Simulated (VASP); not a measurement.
# CrNi (R-3m) in VASP: further runs

Runs on CrNi. Level: PBE. Tasks: single point.

Everything below comes from runs of VASP 6.6.1. Logs are shortened: lines on timing, memory, paths and dates and some standing lists are left out, and cuts for length are marked.

## (1) The cell of the first run

Symmetry: R-3m, No. 166, trigonal system. Conventional cell: a = 2.489 Å, b = 2.489 Å, c = 12.443 Å, α = 90.00°, β = 90.00°, γ = 120.00°. Ni (site symmetry -3m) has 6 Ni at 2.49 Å and 6 Cr at 2.52 Å within 3.3 Å. Cr (site symmetry -3m) has 6 Cr at 2.49 Å and 6 Ni at 2.52 Å within 3.3 Å.

## (2) Single point, PBE

File INCAR:

```
ALGO     = Fast           # electronic algorithm
EDIFF    = 1E-7           # SCF threshold, eV
ENCUT    = 520            # plane-wave cutoff, eV
GGA      = PE             # functional
ISIF     = 2              # what is computed and relaxed
ISMEAR   = -1             # smearing method
LASPH    = True           # aspherical terms in the spheres
LCHARG   = False          # write CHGCAR
LREAL    = False          # projectors in reciprocal space
LWAVE    = False          # write WAVECAR
NBANDS   = 18             # bands
NELM     = 60             # most SCF steps
PREC     = Accurate       # precision mode
SIGMA    = 0.05           # smearing width, eV
```

File KPOINTS:

```
k-points
0
Gamma
  12 12 12
```

File POSCAR:

```
CrNi
1.0
    1.2444927944      0.7185082499      4.1478027932
   -1.2444927944      0.7185082499      4.1478027932
    0.0000000000     -1.4370164997      4.1478027932
Ni Cr
1 1
Direct
    0.5000000000      0.5000000000      0.5000000000
    0.0000000000      0.0000000000      0.0000000000
```

Potentials or basis: VASP PAW PBE potentials, release 64 (Ni, Cr_pv).

The run is started by

```console
$ cat potpaw_PBE.64/Ni/POTCAR potpaw_PBE.64/Cr_pv/POTCAR > POTCAR
$ mpirun -np 1 vasp_std > vasp.out
```

OUTCAR:

```text
EDIFF = 1E-7
   ENCUT = 520
   GGA = PE
   ISIF = 2
   ISMEAR = -1
   LASPH = True
   LREAL = False
   NELM = 60
   PREC = Accurate

 ion  position               nearest neighbor table
   1  0.500  0.500  0.500-   2 2.52   2 2.52   2 2.52   2 2.52   2 2.52   2 2.52
   2  0.000  0.000  0.000-   1 2.52   1 2.52   1 2.52   1 2.52   1 2.52   1 2.52

  LATTYP: Found a trigonal (rhomboedric) cell.
 ALAT       =     4.3896793085
 COS(alpha) =     0.8392506664

  Lattice vectors:

 A1 = (   1.2444927944,   0.7185082499,   4.1478027932)
 A2 = (  -1.2444927944,   0.7185082499,   4.1478027932)
 A3 = (   0.0000000000,  -1.4370164997,   4.1478027932)

Analysis of symmetry for initial positions (statically):
=====================================================================
 Subroutine PRICEL returns:
 Original cell was already a primitive cell.

 Routine SETGRP: Setting up the symmetry group for a
 trigonal (rhombohedral) supercell.

 Subroutine GETGRP returns: Found 12 space group operations
 (whereof 12 operations were pure point group operations)
 out of a pool of 12 trial point group operations.

The static configuration has the point symmetry D_3d.

Analysis of symmetry for dynamics (positions and initial velocities):
=====================================================================
 Subroutine PRICEL returns:
 Original cell was already a primitive cell.

 Routine SETGRP: Setting up the symmetry group for a
 trigonal (rhombohedral) supercell.

 Subroutine GETGRP returns: Found 12 space group operations
 (whereof 12 operations were pure point group operations)
 out of a pool of 12 trial point group operations.

The dynamic configuration has the point symmetry D_3d.

 Subroutine INISYM returns: Found 12 space group operations
 (whereof 12 operations are pure point group operations),
 and found     1 'primitive' translations

----------------------------------------------------------------------------------------

                                     Primitive cell

  volume of cell :      22.2533

  direct lattice vectors                    reciprocal lattice vectors
     1.244492794  0.718508250  4.147802793     0.401770104  0.231962078  0.080363834
    -1.244492794  0.718508250  4.147802793    -0.401770104  0.231962078  0.080363834
     0.000000000 -1.437016500  4.147802793     0.000000000 -0.463924156  0.080363834

  length of vectors
     4.389679309  4.389679309  4.389679309     0.470833270  0.470833270  0.470833270

  position of ions in fractional coordinates (direct lattice)
     0.500000000  0.500000000  0.500000000
     0.000000000  0.000000000  0.000000000

  ion indices of the primitive-cell ions
   primitive index   ion index
                 1           1
                 2           2

----------------------------------------------------------------------------------------

 KPOINTS: k-points

Automatic generation of k-mesh.
 Grid dimensions read from file:
 generate k-points for:   12   12   12

 Generating k-lattice:

  Cartesian coordinates                     Fractional coordinates (reciprocal lattice)
     0.033480842  0.019330173  0.006696986     0.083333333  0.000000000  0.000000000
    -0.033480842  0.019330173  0.006696986     0.000000000  0.083333333  0.000000000
     0.000000000 -0.038660346  0.006696986    -0.000000000 -0.000000000  0.083333333

  Length of vectors
     0.039236106  0.039236106  0.039236106

  Shift w.r.t. Gamma in fractional coordinates (k-lattice)
     0.000000000  0.000000000  0.000000000

 Subroutine IBZKPT returns following result:
 ===========================================

 Found    189 irreducible k-points:

 Following reciprocal coordinates:
            Coordinates               Weight
  0.000000  0.000000  0.000000      1.000000
  0.083333 -0.000000  0.000000      6.000000
  0.166667  0.000000 -0.000000      6.000000
  0.250000 -0.000000  0.000000      6.000000
  0.333333  0.000000 -0.000000      6.000000
  0.416667 -0.000000  0.000000      6.000000
[... 16 lines left out ...]
  0.500000  0.166667  0.000000     12.000000
 -0.416667  0.166667  0.000000     12.000000
 [... further k-points ...]
   k-points           NKPTS =    189   k-points in BZ     NKDIM =    189   number of bands    NBANDS=     18
   number of dos      NEDOS =    301   number of ions     NIONS =      2
   total plane-waves  NPLWV =  46656
   dimension x,y,z NGX =    36 NGY =   36 NGZ =   36
   dimension x,y,z NGXF=    72 NGYF=   72 NGZF=   72
   ions per type =               1   1
   NGX,Y,Z   is equivalent  to a cutoff of  13.63, 13.63, 13.63 a.u.
   NGXF,Y,Z  is equivalent  to a cutoff of  27.27, 27.27, 27.27 a.u.
 SYSTEM =  unknown system
   PREC   = accura    normal or accurate (medium, high low for compatibility)
   ISTART =      0    job   : 0-new  1-cont  2-samecut
   ICHARG =      2    charge: 1-file 2-atom 10-const
   ISPIN  =      1    spin polarized calculation?
   LNONCOLLINEAR =      F non collinear calculations
   LSORBIT =      F    spin-orbit coupling
   LASPH  =      T    aspherical Exc in radial PAW
   ENCUT  =  520.0 eV  38.22 Ry    6.18 a.u.   8.16  8.16  8.16*2*pi/ulx,y,z
   NELM   =     60;   NELMIN=  2; NELMDL= -5     # of ELM steps
   EDIFF  = 0.1E-06   stopping-criterion for ELM
   LREAL  =      F    real-space projection
   EDIFFG = 0.1E-05   stopping-criterion for IOM
   NSW    =      0    number of steps for IOM
   IBRION =     -1    ionic relax: 0-MD 1-quasi-New 2-CG
   NFREE  =      0    steps in history (QN), initial steepest desc. (CG)
   ISIF   =      2    stress and relaxation
   ISYM   =      2    0-nonsym 1-usesym 2-fastsym
   POTIM  = 0.5000    time-step for ionic-motion
   TEBEG  =    0.0;   TEEND  =   0.0 temperature during run
   PSTRESS=    0.0 pullay stress
   NELECT =      22.0000    total number of electrons
   NUPDOWN=      -1.0000    fix difference up-down
   EMIN   =  10.00;   EMAX   =-10.00  energy-range for DOS
   EFERMI =   0.00;   METHOD = LEGACY
   ISMEAR =    -1;   SIGMA  =   0.05  broadening in eV -4-tet -1-fermi 0-gaus
   EFERMI_NEDOS =   21; number of points for ismear=-14 and -15
   IALGO  =     68    algorithm
   IMIX   =      4    mixing-type and parameters
     AMIX     =   0.40;   BMIX     =  1.00
     AMIX_MAG =   1.60;   BMIX_MAG =  1.00
  volume/ion in A,a.u.               =      11.13        75.09
  Fermi-wavevector in a.u.,A,eV,Ry     =   1.630865  3.081887 36.187676  2.659719
  Thomas-Fermi vector in A             =   2.723095
   LORBIT       =      0    0 simple, 1 ext, 2 COOP (PROOUT), +10 PAW based schemes
   GGA     = PE    functional components
   LHFCALC =     F    Hartree Fock is set to
   AEXX    =    0.0000 exact exchange contribution
   IVDW    =     0    specifies the selected vdW correction
   LEPSILON=     F    determine dielectric tensor
   LRPA    =     F    only Hartree local field effects (RPA)
 non-spin polarized calculation
 RMM-DIIS sequential band-by-band and
  energy-cutoff  :      520.00
  volume of cell :       22.25
 maximum number of plane-waves:       613
 NGX is ok and might be reduce to    36
   NGX = 17   NGY = 17   NGZ = 17

 number of electron      22.0000003 magnetization

 Free energy of the ion-electron system (eV)
  ---------------------------------------------------
  ext. energy  EPLUGINS =         0.00000000
  ---------------------------------------------------
  free energy    TOTEN  =       -14.70547794 eV

  energy without entropy =      -14.68048606  energy(sigma->0) =      -14.69298200

 E-fermi :  10.3233     XC(G=0): -13.5174

 val. band max:       10.3143995784   @ k =  -0.3333   0.1667   0.0000
 cond. band min:      10.3244003795   @ k =   0.0833   0.0833   0.0833
 fundamental gap:      0.0100008011
 Fermi energy:        10.3233013306

 k-point     1 :       0.0000    0.0000    0.0000
  band No.  band energies     occupation
      1     -32.8559      2.00000
      2     -32.2094      2.00000
      3     -32.2094      2.00000
      4       1.7629      2.00000
      5       5.7444      2.00000
      6       8.2647      2.00000
[... 10 lines left out ...]
     17      17.8731      0.00000
     18      30.5323      0.00000

 k-point     2 :       0.0833   -0.0000    0.0000
  band No.  band energies     occupation
      1     -32.8474      2.00000
      2     -32.2667      2.00000
      3     -32.2223      2.00000
      4       2.0210      2.00000
      5       5.9210      2.00000
      6       8.1719      2.00000
[... 10 lines left out ...]
     17      17.9311      0.00000
     18      30.1494      0.00000

 k-point     3 :       0.1667    0.0000   -0.0000
  band No.  band energies     occupation
      1     -32.8243      2.00000
      2     -32.4217      2.00000
      3     -32.2574      2.00000
      4       2.7647      2.00000
      5       6.3812      2.00000
      6       7.8618      2.00000
[... 10 lines left out ...]
     17      18.1767      0.00000
     18      27.5696      0.00000

 k-point     4 :       0.2500   -0.0000    0.0000
  band No.  band energies     occupation
      1     -32.7926      2.00000
      2     -32.6299      2.00000
      3     -32.3051      2.00000
      4       3.8885      2.00000
      5       6.8886      2.00000
      6       7.3943      2.00000
[... 375 lines left out ...]
      4       5.7598      2.00000
      5       6.9274      2.00000
      6       7.3188      2.00000
[... 10 lines left out ...]
     17      20.3295      0.00000
     18      22.8002      0.00000

 k-point    23 :       0.5000    0.1667    0.0000
  band No.  band energies     occupation
      1     -32.9301      2.00000
      2     -32.7284      2.00000
      3     -32.5100      2.00000
      4       6.5584      2.00000
      5       7.0551      2.00000
      6       7.1349      2.00000
[... 10 lines left out ...]
     17      18.3999      0.00000
     18      23.4268      0.00000

 k-point    24 :      -0.4167    0.1667    0.0000
  band No.  band energies     occupation
      1     -32.9656      2.00000
      2     -32.7208      2.00000
      3     -32.5325      2.00000
      4       6.7211      2.00000
      5       6.9668      2.00000
      6       7.3530      2.00000
[... 10 lines left out ...]
     17      19.7098      0.00000
     18      21.7081      0.00000

 [... further k-points ...]

------------------------ aborting loop because EDIFF is reached ----------------------------------------

  FORCE on cell =-STRESS in cart. coord.  units (eV):
  Direction    XX          YY          ZZ          XY          YZ          ZX
  --------------------------------------------------------------------------------------
  -------------------------------------------------------------------------------------
  Total        0.0632398      0.0632398      0.5376846      0.0000000      0.0000000      0.0000000
  in kB        4.5531018      4.5531018     38.7119158      0.0000000      0.0000000      0.0000000
  external PRESSURE =      15.9393731 kB  Pullay stress =       0.0000000 kB

 VOLUME and BASIS-vectors are now :
 -----------------------------------------------------------------------------
  energy-cutoff  :      520.00
  volume of cell :       22.25
      direct lattice vectors                 reciprocal lattice vectors
     1.244492794  0.718508250  4.147802793     0.401770104  0.231962078  0.080363834
    -1.244492794  0.718508250  4.147802793    -0.401770104  0.231962078  0.080363834
     0.000000000 -1.437016500  4.147802793     0.000000000 -0.463924156  0.080363834

 POSITION                                       TOTAL-FORCE (eV/Angst)
 -----------------------------------------------------------------------------------
      0.00000      0.00000      6.22170         0.000000     -0.000000     -0.000000
      0.00000      0.00000      0.00000         0.000000      0.000000      0.000000
 -----------------------------------------------------------------------------------
    total drift:                                0.000000     -0.000000      0.000000

  FREE ENERGIE OF THE ION-ELECTRON SYSTEM (eV)
  ---------------------------------------------------
  free  energy   TOTEN  =       -14.7054779362 eV

  energy  without entropy=      -14.6804860625  energy(sigma->0) =      -14.69298200
```

Wall time 6.4 min (1 thread of Oxide Virtual Turin-like, shared host); peak memory 0.23 GiB.

Results:

```yaml
Free_energy: -14.7055 eV
Pressure: 1.6 GPa
Band_gap_on_the_k_mesh: zero (bands 11 and 12 overlap by 1.60 eV)
```

Caveat: the run has no spin polarisation. Spin polarisation is off, so any magnetic state and its effect on volume and gap are missing.

## (3) Single point, PBE, collinear spin, ferromagnetic start

File INCAR:

```
ALGO     = Normal         # electronic algorithm
EDIFF    = 1E-7           # SCF threshold, eV
ENCUT    = 520            # plane-wave cutoff, eV
GGA      = PE             # functional
ISIF     = 2              # what is computed and relaxed
ISMEAR   = -1             # smearing method
ISPIN    = 2              # spin polarisation
LASPH    = T              # aspherical terms in the spheres
LCHARG   = F              # write CHGCAR
LMAXMIX  = 4              # l up to which the mixer works
LORBIT   = 11             # projections on sites
LREAL    = F              # projectors in reciprocal space
LWAVE    = F              # write WAVECAR
MAGMOM   = 1 3            # initial moments
NBANDS   = 22             # bands
NELM     = 150            # most SCF steps
PREC     = Accurate       # precision mode
SIGMA    = 0.05           # smearing width, eV
```

KPOINTS is that of step 2.

POSCAR is that of step 2.

Potentials or basis: VASP PAW PBE potentials, release 64 (Ni, Cr_pv).

The run is started by

```console
$ cat potpaw_PBE.64/Ni/POTCAR potpaw_PBE.64/Cr_pv/POTCAR > POTCAR
$ mpirun -np 1 vasp_std > vasp.out
```

It took 17 min on 1 thread of Oxide Virtual Turin-like, shared host; peak memory 0.31 GiB.

It converged, with:

* Free energy: -14.7055 eV
* Pressure: 1.6 GPa
* Band gap on the k mesh: zero (filled and empty bands overlap)
* Net moment: 0.00 μB per cell
* Valence electrons inside the program's atomic spheres: Ni 9.42; Cr 11.01

Stress tensor (GPa, compression positive):
```
0.47 0.00 0.00
0.00 0.47 0.00
0.00 0.00 3.88
```

Levels at points of the mesh, in eV from the Fermi level:
Spin up:
| k point | band 9 | band 10 | band 11 | band 12 | band 13 | band 14 |
| --- | --- | --- | --- | --- | --- | --- |
| (0.00, 0.00, 0.00) | -1.53 | -1.53 | -0.15 | 0.02 | 0.02 | 1.67 |
| (0.50, 0.00, 0.00) | -1.51 | -1.04 | -0.28 | 0.70 | 2.74 | 2.92 |
| (0.50, 0.50, 0.00) | -0.28 | 0.13 | 0.25 | 1.39 | 1.65 | 2.75 |
| (0.50, 0.50, 0.50) | -1.65 | -1.16 | -1.16 | -0.32 | -0.32 | 1.40 |
Spin down:
```
           k point  band 8  band 9  band 10  band 11  band 12  band 13  band 14  band 15
(0.00, 0.00, 0.00)   -1.79   -1.53    -1.53    -0.15     0.02     0.02     1.67     1.67
(0.50, 0.00, 0.00)   -2.24   -1.51    -1.04    -0.28     0.70     2.74     2.92     4.50
(0.50, 0.50, 0.00)   -1.79   -0.28     0.13     0.25     1.39     1.65     2.75     3.09
(0.50, 0.50, 0.50)   -1.96   -1.65    -1.16    -1.16    -0.32    -0.32     1.40     1.40
```

Caveat: an empty level that is flat over the whole mesh can mark a ghost state of the potentials, or a narrow d or f band; the moments typed at the start vanished in this run.

## (4) Single point, PBE, collinear spin, ferrimagnetic start

File INCAR:

```
PREC = Accurate
ENCUT = 520
EDIFF = 1E-7
ISMEAR = -1
SIGMA = 0.05
LREAL = False
LASPH = True
NELM = 150
ALGO = Normal
ISIF = 2
LWAVE = False
LCHARG = False
ISPIN = 2
MAGMOM = 1 -3
LORBIT = 11
LMAXMIX = 4
GGA = PE
NBANDS = 22
```

File KPOINTS:

```
regular mesh
0
Gamma
  12 12 12
```

POSCAR is that of step 3.

The run is started by

```console
$ cat potpaw_PBE.64/Ni/POTCAR potpaw_PBE.64/Cr_pv/POTCAR > POTCAR
$ mpirun -np 1 vasp_std > vasp.out
```

Wall time 14 min (1 thread of Oxide Virtual Turin-like, shared host); peak memory 0.31 GiB.

Results (log left out):

| Quantity | Value |
| --- | --- |
| Free energy | -14.7055 eV |
| Pressure | 1.6 GPa |
| Band gap on the k mesh | zero (filled and empty bands overlap) |
| Net moment | 0.00 μB per cell |
| Valence electrons inside the program's atomic spheres | Ni 9.42; Cr 11.01 |

Stress tensor (GPa, compression positive):
```
0.45 0.00 0.00
0.00 0.45 0.00
0.00 0.00 3.87
```

Levels at points of the mesh, in eV from the Fermi level:
Spin up:
```tsv
k point	band 9	band 10	band 11	band 12	band 13	band 14
(0.00, 0.00, 0.00)	-1.53	-1.53	-0.15	0.02	0.02	1.67
(0.50, 0.00, 0.00)	-1.51	-1.04	-0.28	0.70	2.74	2.92
(0.50, 0.50, 0.00)	-0.28	0.13	0.25	1.39	1.65	2.75
(0.50, 0.50, 0.50)	-1.65	-1.16	-1.16	-0.32	-0.32	1.40
```
Spin down:
| k point | band 8 | band 9 | band 10 | band 11 | band 12 | band 13 | band 14 | band 15 |
| --- | --- | --- | --- | --- | --- | --- | --- | --- |
| (0.00, 0.00, 0.00) | -1.79 | -1.53 | -1.53 | -0.15 | 0.02 | 0.02 | 1.67 | 1.67 |
| (0.50, 0.00, 0.00) | -2.24 | -1.51 | -1.04 | -0.28 | 0.70 | 2.74 | 2.92 | 4.50 |
| (0.50, 0.50, 0.00) | -1.79 | -0.28 | 0.13 | 0.25 | 1.39 | 1.65 | 2.75 | 3.09 |
| (0.50, 0.50, 0.50) | -1.96 | -1.65 | -1.16 | -1.16 | -0.32 | -0.32 | 1.40 | 1.40 |

Caveat: an empty level that is flat over the whole mesh can mark a ghost state of the potentials, or a narrow d or f band; the moments typed at the start vanished in this run.
